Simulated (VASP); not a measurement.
## SnO: single point with PBEsol

SnO:

```
Sn O
1.0
     3.67150    0.00000    0.00000
     0.00000    3.67150    0.00000
     0.00000    0.00000    5.03490
Sn O
2 2
Direct
  0.00000 0.50000 0.24253
  0.50000 0.00000 0.75747
  0.00000 0.00000 0.00000
  0.50000 0.50000 0.00000
```

```yaml
Program: VASP 6.6.1
Task: single point
Functional: PBEsol
Potentials_or_basis: VASP PAW PBE potentials, release 64 (Sn_d, O_h)
Cutoff: 1340 eV
k_mesh: 10 × 10 × 8
Occupations: gaussian, width 0.15 eV
Spin: no spin polarisation
Dipole_correction: no
Further_INCAR_settings: ALGO = Normal; EDIFF = 1e-06; NBANDS = 28
```

```json
{
 "Pressure": "2.9 GPa",
 "Largest force": "0.276 eV/Å",
 "Band gap on the k mesh": "zero (bands 20 and 21 overlap by 0.53 eV)"
}
```

Forces in eV/Å, atoms in the order of the input:
```
Sn   0.000  0.000 -0.276
Sn   0.000  0.000  0.276
O    0.000  0.000  0.000
O    0.000  0.000  0.000
```

Stress tensor (GPa, compression positive):
```
 5.68  0.00  0.00
 0.00  5.68  0.00
 0.00  0.00 -2.76
```

Levels at points of the mesh, in eV from the Fermi level:
| k point | band 17 | band 18 | band 19 | band 20 | band 21 | band 22 | band 23 | band 24 |
| --- | --- | --- | --- | --- | --- | --- | --- | --- |
| (0.00, 0.00, 0.00) | -3.80 | -3.08 | -3.08 | 0.16 | 2.33 | 4.04 | 4.61 | 4.61 |
| (0.50, 0.00, 0.00) | -4.95 | -4.95 | -3.23 | -3.23 | 2.78 | 2.78 | 5.98 | 5.98 |
| (0.50, 0.50, 0.00) | -2.42 | -2.42 | -2.25 | -2.25 | -0.38 | -0.38 | 3.82 | 3.82 |
| (0.00, 0.00, 0.50) | -3.44 | -3.10 | -3.10 | -3.06 | 2.13 | 2.88 | 2.88 | 4.10 |
| (0.50, 0.00, 0.50) | -4.93 | -4.93 | -2.18 | -2.18 | 2.07 | 2.07 | 5.55 | 5.55 |
| (0.50, 0.50, 0.50) | -2.93 | -2.93 | -2.42 | -2.42 | 1.83 | 1.83 | 3.48 | 3.48 |

It took 7.8 min on 1 thread of AMD EPYC 9R45 96-Core Processor (Zen 5), with other jobs on the host, peak memory 0.81 GiB.

Caveat: the stress differs along the axes, from -3 to 6 GPa; semilocal functionals underestimate gaps, and a narrow one can read as zero; the PAW data sets were made with another functional, which shifts forces and pressure a little; spin-orbit coupling is left out, which moves the levels of the heavy elements.
